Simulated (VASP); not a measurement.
# AlNi (Cmmm) in VASP: single point with PBE

Aim: the single point of AlNi with PBE.

Everything below comes from runs of VASP 6.6.1. Logs are shortened: lines on timing, memory, paths and dates and some standing lists are left out, and cuts for length are marked.

### 1 The cell of the first run

The structure is orthorhombic, space group Cmmm (No. 65). Conventional cell: a = 4.093 Å, b = 4.124 Å, c = 2.781 Å, α = 90.00°, β = 90.00°, γ = 90.00°. Within 3.3 Å of Al (site symmetry mmm) lie 8 Ni at 2.47 to 2.49 Å and 6 Al at 2.78 to 2.91 Å. Within 3.3 Å of Ni (site symmetry mmm) lie 8 Al at 2.47 to 2.49 Å and 6 Ni at 2.78 to 2.91 Å.

### 2 Single point, PBE

File INCAR:

```
  PREC = Accurate
  ENCUT = 520
  EDIFF = 1E-6
  ISMEAR = 0
  SIGMA = 0.15
  LREAL = F
  LASPH = T
  NELM = 60
  ALGO = Fast
  ISIF = 2
  LWAVE = F
  LCHARG = F
  GGA = PE
  NBANDS = 14
```

File KPOINTS:

```
regular mesh
0
Gamma
  20 20 18
```

File POSCAR:

```
AlNi
1.0
    2.0466156511     -2.0619187610      0.0000000000
    2.0466156511      2.0619187610      0.0000000000
    0.0000000000      0.0000000000      2.7811716172
Al Ni
1 1
Direct
    0.0000000000      0.0000000000      0.0000000000
    0.5000000000      0.5000000000      0.5000000000
```

Potentials or basis: VASP PAW PBE potentials, release 64 (Al, Ni).

Command:

```console
$ cat potpaw_PBE.64/Al/POTCAR potpaw_PBE.64/Ni/POTCAR > POTCAR
$ mpirun -np 1 vasp_std > vasp.out
```

OUTCAR:

```text
PREC = Accurate
   ENCUT = 520
   EDIFF = 1E-6
   ISMEAR = 0
   LREAL = F
   LASPH = T
   NELM = 60
   ISIF = 2
   GGA = PE

 ion  position               nearest neighbor table
   1  0.000  0.000  0.000-   2 2.47   2 2.47   2 2.47   2 2.47   2 2.49   2 2.49   2 2.49   2 2.49

   2  0.500  0.500  0.500-   1 2.47   1 2.47   1 2.47   1 2.47   1 2.49   1 2.49   1 2.49   1 2.49

  LATTYP: Found a base centered orthorhombic cell.
 ALAT       =     4.0932313022
 B/A-ratio  =     1.0074772759
 C/A-ratio  =     0.6794562564

  Lattice vectors:

 A1 = (   2.0466156511,  -2.0619187610,   0.0000000000)
 A2 = (   2.0466156511,   2.0619187610,   0.0000000000)
 A3 = (   0.0000000000,   0.0000000000,   2.7811716172)

Analysis of symmetry for initial positions (statically):
=====================================================================
 Subroutine PRICEL returns:
 Original cell was already a primitive cell.

 Routine SETGRP: Setting up the symmetry group for a
 base centered orthorhombic supercell.

 Subroutine GETGRP returns: Found  8 space group operations
 (whereof  8 operations were pure point group operations)
 out of a pool of  8 trial point group operations.

The static configuration has the point symmetry D_2h.

Analysis of symmetry for dynamics (positions and initial velocities):
=====================================================================
 Subroutine PRICEL returns:
 Original cell was already a primitive cell.

 Routine SETGRP: Setting up the symmetry group for a
 base centered orthorhombic supercell.

 Subroutine GETGRP returns: Found  8 space group operations
 (whereof  8 operations were pure point group operations)
 out of a pool of  8 trial point group operations.

The dynamic configuration has the point symmetry D_2h.

 Subroutine INISYM returns: Found  8 space group operations
 (whereof  8 operations are pure point group operations),
 and found     1 'primitive' translations

----------------------------------------------------------------------------------------

                                     Primitive cell

  volume of cell :      23.4728

  direct lattice vectors                    reciprocal lattice vectors
     2.046615651 -2.061918761  0.000000000     0.244305764 -0.242492580  0.000000000
     2.046615651  2.061918761  0.000000000     0.244305764  0.242492580  0.000000000
     0.000000000  0.000000000  2.781171617     0.000000000  0.000000000  0.359560695

  length of vectors
     2.905192696  2.905192696  2.781171617     0.344220798  0.344220798  0.359560695

  position of ions in fractional coordinates (direct lattice)
     0.000000000  0.000000000  0.000000000
     0.500000000  0.500000000  0.500000000

  ion indices of the primitive-cell ions
   primitive index   ion index
                 1           1
                 2           2

----------------------------------------------------------------------------------------

 KPOINTS: regular mesh

Automatic generation of k-mesh.
 Grid dimensions read from file:
 generate k-points for:   20   20   18

 Generating k-lattice:

  Cartesian coordinates                     Fractional coordinates (reciprocal lattice)
     0.012215288 -0.012124629  0.000000000     0.050000000  0.000000000  0.000000000
     0.012215288  0.012124629  0.000000000     0.000000000  0.050000000  0.000000000
     0.000000000  0.000000000  0.019975594     0.000000000  0.000000000  0.055555556

  Length of vectors
     0.017211040  0.017211040  0.019975594

  Shift w.r.t. Gamma in fractional coordinates (k-lattice)
     0.000000000  0.000000000  0.000000000

 Subroutine IBZKPT returns following result:
 ===========================================

 Found   1110 irreducible k-points:

 Following reciprocal coordinates:
            Coordinates               Weight
  0.000000  0.000000  0.000000      1.000000
  0.050000  0.000000  0.000000      4.000000
  0.100000  0.000000  0.000000      4.000000
  0.150000  0.000000  0.000000      4.000000
  0.200000  0.000000  0.000000      4.000000
  0.250000  0.000000  0.000000      4.000000
[... 16 lines left out ...]
 -0.400000  0.050000  0.000000      4.000000
 -0.350000  0.050000  0.000000      4.000000
 [... further k-points ...]
   k-points           NKPTS =   1110   k-points in BZ     NKDIM =   1110   number of bands    NBANDS=     14
   number of dos      NEDOS =    301   number of ions     NIONS =      2
   total plane-waves  NPLWV =  13824
   dimension x,y,z NGX =    24 NGY =   24 NGZ =   24
   dimension x,y,z NGXF=    48 NGYF=   48 NGZF=   48
   ions per type =               1   1
   NGX,Y,Z   is equivalent  to a cutoff of  13.73, 13.73, 14.35 a.u.
   NGXF,Y,Z  is equivalent  to a cutoff of  27.47, 27.47, 28.69 a.u.
 SYSTEM =  unknown system
   PREC   = accura    normal or accurate (medium, high low for compatibility)
   ISTART =      0    job   : 0-new  1-cont  2-samecut
   ICHARG =      2    charge: 1-file 2-atom 10-const
   ISPIN  =      1    spin polarized calculation?
   LNONCOLLINEAR =      F non collinear calculations
   LSORBIT =      F    spin-orbit coupling
   LASPH  =      T    aspherical Exc in radial PAW
   ENCUT  =  520.0 eV  38.22 Ry    6.18 a.u.   5.40  5.40  5.17*2*pi/ulx,y,z
   NELM   =     60;   NELMIN=  2; NELMDL= -5     # of ELM steps
   EDIFF  = 0.1E-05   stopping-criterion for ELM
   LREAL  =      F    real-space projection
   EDIFFG = 0.1E-04   stopping-criterion for IOM
   NSW    =      0    number of steps for IOM
   IBRION =     -1    ionic relax: 0-MD 1-quasi-New 2-CG
   NFREE  =      0    steps in history (QN), initial steepest desc. (CG)
   ISIF   =      2    stress and relaxation
   ISYM   =      2    0-nonsym 1-usesym 2-fastsym
   POTIM  = 0.5000    time-step for ionic-motion
   TEBEG  =    0.0;   TEEND  =   0.0 temperature during run
   PSTRESS=    0.0 pullay stress
   NELECT =      13.0000    total number of electrons
   NUPDOWN=      -1.0000    fix difference up-down
   EMIN   =  10.00;   EMAX   =-10.00  energy-range for DOS
   EFERMI =   0.00;   METHOD = LEGACY
   ISMEAR =     0;   SIGMA  =   0.15  broadening in eV -4-tet -1-fermi 0-gaus
   EFERMI_NEDOS =   21; number of points for ismear=-14 and -15
   IALGO  =     68    algorithm
   IMIX   =      4    mixing-type and parameters
     AMIX     =   0.40;   BMIX     =  1.00
     AMIX_MAG =   1.60;   BMIX_MAG =  1.00
  volume/ion in A,a.u.               =      11.74        79.20
  Fermi-wavevector in a.u.,A,eV,Ry     =   1.344417  2.540580 24.591955  1.807458
  Thomas-Fermi vector in A             =   2.472413
   LORBIT       =      0    0 simple, 1 ext, 2 COOP (PROOUT), +10 PAW based schemes
   GGA     = PE    functional components
   LHFCALC =     F    Hartree Fock is set to
   AEXX    =    0.0000 exact exchange contribution
   IVDW    =     0    specifies the selected vdW correction
   LEPSILON=     F    determine dielectric tensor
   LRPA    =     F    only Hartree local field effects (RPA)
 non-spin polarized calculation
 RMM-DIIS sequential band-by-band and
 Gauss-broadening in eV      SIGMA  =   0.15
  energy-cutoff  :      520.00
  volume of cell :       23.47
 maximum number of plane-waves:       655
 NGX is ok and might be reduce to    24

 number of electron      13.0000007 magnetization

 Free energy of the ion-electron system (eV)
  ---------------------------------------------------
  ext. energy  EPLUGINS =         0.00000000
  ---------------------------------------------------
  free energy    TOTEN  =       -10.52265179 eV

  energy without entropy =      -10.51343577  energy(sigma->0) =      -10.51804378

 E-fermi :  10.2701     XC(G=0): -12.1376

 val. band max:       10.2685669811   @ k =  -0.3000   0.2500   0.4444
 cond. band min:      10.2723144734   @ k =  -0.4500   0.3000   0.5000
 fundamental gap:      0.0037474923
 Fermi energy:        10.2700819462

 k-point     1 :       0.0000    0.0000    0.0000
  band No.  band energies     occupation
      1      -1.0024      2.00000
      2       6.9375      2.00000
      3       6.9685      2.00000
      4       8.6127      2.00000
      5       8.7302      2.00000
      6       8.7492      2.00000
      7      15.3059      0.00000
      8      15.3582      0.00000
      9      16.9413      0.00000
     10      18.2769      0.00000
     11      18.5459      0.00000
     12      24.4471      0.00000
     13      30.7387      0.00000
     14      31.7852      0.00000

 k-point     2 :       0.0500    0.0000    0.0000
  band No.  band energies     occupation
      1      -0.9570      2.00000
      2       6.9353      2.00000
      3       6.9756      2.00000
      4       8.5915      2.00000
      5       8.7190      2.00000
      6       8.7456      2.00000
      7      14.8328      0.00000
      8      15.3952      0.00000
      9      16.9987      0.00000
     10      18.4277      0.00000
     11      18.8820      0.00000
     12      24.5728      0.00000
     13      30.1073      0.00000
     14      31.2589      0.00000

 k-point     3 :       0.1000    0.0000    0.0000
  band No.  band energies     occupation
      1      -0.8212      2.00000
      2       6.9160      2.00000
      3       7.0028      2.00000
      4       8.5313      2.00000
      5       8.6741      2.00000
      6       8.7484      2.00000
      7      13.8291      0.00000
      8      15.5775      0.00000
      9      17.1686      0.00000
     10      18.4558      0.00000
     11      19.8085      0.00000
     12      24.9699      0.00000
     13      28.9465      0.00000
     14      30.1884      0.00000
[... 324 lines left out ...]
 k-point    23 :      -0.4000    0.0500    0.0000
  band No.  band energies     occupation
      1       1.8177      2.00000
      2       4.8029      2.00000
      3       7.3741      2.00000
      4       7.9336      2.00000
      5       8.1937      2.00000
      6       8.7963      2.00000
      7       9.6488      2.00000
      8      17.6960      0.00000
      9      19.1261      0.00000
     10      20.1621      0.00000
     11      21.9096      0.00000
     12      23.6139      0.00000
     13      24.1624      0.00000
     14      26.6603      0.00000

 k-point    24 :      -0.3500    0.0500    0.0000
  band No.  band energies     occupation
      1       1.1909      2.00000
      2       5.5085      2.00000
      3       7.3196      2.00000
      4       8.0008      2.00000
      5       8.2545      2.00000
      6       8.7873      2.00000
      7       9.8789      1.99977
      8      17.1964      0.00000
      9      19.0459      0.00000
     10      19.4869      0.00000
     11      22.7249      0.00000
     12      23.5965      0.00000
     13      24.5899      0.00000
     14      27.2006      0.00000

 [... further k-points ...]

------------------------ aborting loop because EDIFF is reached ----------------------------------------

  FORCE on cell =-STRESS in cart. coord.  units (eV):
  Direction    XX          YY          ZZ          XY          YZ          ZX
  --------------------------------------------------------------------------------------
  -------------------------------------------------------------------------------------
  Total        0.7227875      0.4305807      1.1828302      0.0000000      0.0000000      0.0000000
  in kB       49.3350513     29.3899981     80.7360229      0.0000000      0.0000000      0.0000000
  external PRESSURE =      53.1536908 kB  Pullay stress =       0.0000000 kB

 VOLUME and BASIS-vectors are now :
 -----------------------------------------------------------------------------
  energy-cutoff  :      520.00
  volume of cell :       23.47
      direct lattice vectors                 reciprocal lattice vectors
     2.046615651 -2.061918761  0.000000000     0.244305764 -0.242492580  0.000000000
     2.046615651  2.061918761  0.000000000     0.244305764  0.242492580  0.000000000
     0.000000000  0.000000000  2.781171617     0.000000000  0.000000000  0.359560695

 POSITION                                       TOTAL-FORCE (eV/Angst)
 -----------------------------------------------------------------------------------
      0.00000      0.00000      0.00000         0.000000      0.000000      0.000000
      2.04662      0.00000      1.39059        -0.000000      0.000000      0.000000
 -----------------------------------------------------------------------------------
    total drift:                                0.000000     -0.000000     -0.000000

  FREE ENERGIE OF THE ION-ELECTRON SYSTEM (eV)
  ---------------------------------------------------
  free  energy   TOTEN  =       -10.5226517891 eV

  energy  without entropy=      -10.5134357694  energy(sigma->0) =      -10.51804378
```

It took 6.8 min on 1 thread of Oxide Virtual Turin-like, shared host; peak memory 0.43 GiB.

Results:

* Free energy: -10.5227 eV
* Pressure: 5.3 GPa
* Band gap on the k mesh: zero (an odd number of electrons rules out a gap without spin polarisation)

Stress tensor (GPa, compression positive):
```
4.93 0.00 0.00
0.00 2.94 0.00
0.00 0.00 8.07
```

Levels at points of the mesh, in eV from the Fermi level:
| k point | band 5 | band 6 | band 7 | band 8 | band 9 | band 10 |
| --- | --- | --- | --- | --- | --- | --- |
| (0.00, 0.00, 0.00) | -1.54 | -1.52 | 5.04 | 5.09 | 6.67 | 8.01 |
| (0.50, 0.00, 0.00) | -2.13 | -1.45 | -0.76 | 8.24 | 9.57 | 10.49 |
| (0.50, 0.50, 0.00) | -2.00 | -1.99 | -1.10 | 1.24 | 2.30 | 13.25 |
| (0.00, 0.00, 0.50) | -2.36 | -1.54 | -0.43 | 8.32 | 9.72 | 9.77 |
| (0.50, 0.00, 0.50) | -2.21 | -2.16 | -1.01 | 1.68 | 2.69 | 12.14 |
| (0.50, 0.50, 0.50) | -0.95 | 1.92 | 2.02 | 2.06 | 3.87 | 4.21 |

Caveat: the stress differs along the axes, from 3 to 8 GPa. Spin polarisation is off, so any magnetic state and its effect on volume and gap are missing.
